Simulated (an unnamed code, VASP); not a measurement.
## GaN in VASP and in the unnamed code

POSCAR

```
GaN
1.0
    3.2149808699      0.0000000000      0.0000000000
   -1.6074904349      2.7842551060      0.0000000000
    0.0000000000      0.0000000000      5.2354614816
Ga N
2 2
Direct
    0.3333333333      0.6666666667     -0.0008868111
    0.6666666667      0.3333333333      0.4991131889
    0.3333333333      0.6666666667      0.3758868111
    0.6666666667      0.3333333333      0.8758868111
```

INCAR.step1

```
SYSTEM = GaN
PREC = Accurate ; ENCUT = 520
ISMEAR = 0 ; SIGMA = 0.01
LREAL = .False. ; LASPH = .True.
NELM = 150 ; MAGMOM = 0 0 0 0 0 0 0 0 0 0 0 0
LSORBIT = .True. ; GGA_COMPAT = .False.
NBANDS = 50 ; GGA = PE
ALGO = Normal ; EDIFF = 1E-4
LWAVE = .True. ; LCHARG = .False.
```

Contents of INCAR.step2:

```
SYSTEM = GaN
PREC = Accurate ; ENCUT = 520
EDIFF = 1E-6 ; ISMEAR = 0
SIGMA = 0.01 ; LREAL = .False.
LASPH = .True. ; NELM = 150
ALGO = Normal ; ISIF = 2
LWAVE = .False. ; LCHARG = .False.
MAGMOM = 0 0 0 0 0 0 0 0 0 0 0 0 ; LORBIT = 11
LSORBIT = .True. ; GGA_COMPAT = .False.
LORBMOM = .True. ; METAGGA = R2SCAN
LMIXTAU = .True. ; NBANDS = 50
ISTART = 1
```

File KPOINTS:

```
regular mesh
0
Gamma
  12 12 6
  0 0 0
```

Input for the unnamed code:

```yaml
crystal:
  lattice:
    - [3.2149808699, 0.0, 0.0]
    - [-1.6074904349, 2.784255106, 0.0]
    - [0.0, 0.0, 5.2354614816]
  atoms:
    - { symbol: Ga, position: [0.3333333333, 0.6666666667, -0.0008868111] }
    - { symbol: Ga, position: [0.6666666667, 0.3333333333, 0.4991131889] }
    - { symbol: "N", position: [0.3333333333, 0.6666666667, 0.3758868111] }
    - { symbol: "N", position: [0.6666666667, 0.3333333333, 0.8758868111] }
kpoints:
  mp_grid: { grid: [12, 12, 6] }
  band_path:
    path:
      - [0.0, 0.0, 0.0]
      - [0.5, 0.0, 0.0]
      - [0.3333333333, 0.3333333333, 0.0]
      - [0.0, 0.0, 0.5]
      - [0.5, 0.0, 0.5]
      - [0.3333333333, 0.3333333333, 0.5]
    npoints: 1
hamiltonian:
  xc: r2scan
scf:
  occupations: { method: fixed }
  n_extra_bands: 10
magnetization:
  noncollinear: true
  spin_orbit: true
output:
  forces: true
  stress: true
  eigenvalues: true
```

Change from the starting cell: hydrostatic strain +1.0%.

Alike in both runs: task single point; functional r2SCAN; k mesh 12 × 12 × 6; non-collinear spin, spin-orbit coupling.

|  | VASP | unnamed code |
| --- | --- | --- |
| version | VASP 6.6.1 | unnamed code |
| potentials or method | VASP PAW PBE potentials, release 64 (Ga_d, N) | plane waves, PAW |
| plane-wave cutoff (eV) | 520 | 500 |
| occupations | gaussian, width 0.01 eV | fixed |
| valence electrons in the cell | 36 | 36 |

```tsv
	VASP	unnamed code	unnamed code less VASP
pressure (GPa)	-4.5	-5.5	-0.98
```

VASP's potentials were made for PBE, not for r2SCAN.

Cost of the runs:

|  | VASP | unnamed code |
| --- | --- | --- |
| wall time | not given | 23 s |
| run on | 1 core | 2 threads |
| processor | virtual AMD Turin | AMD EPYC 7R13 (Zen 3) |
| GPUs | none | 1 NVIDIA H100 GPU |
| launch command | `mpirun -np 1 vasp_ncl > vasp.out` | not recorded |

Each run was timed once on a shared host, so it is rough. A time includes anything else that the run computed. The unnamed code was a development build. These times show the scale of the cost.
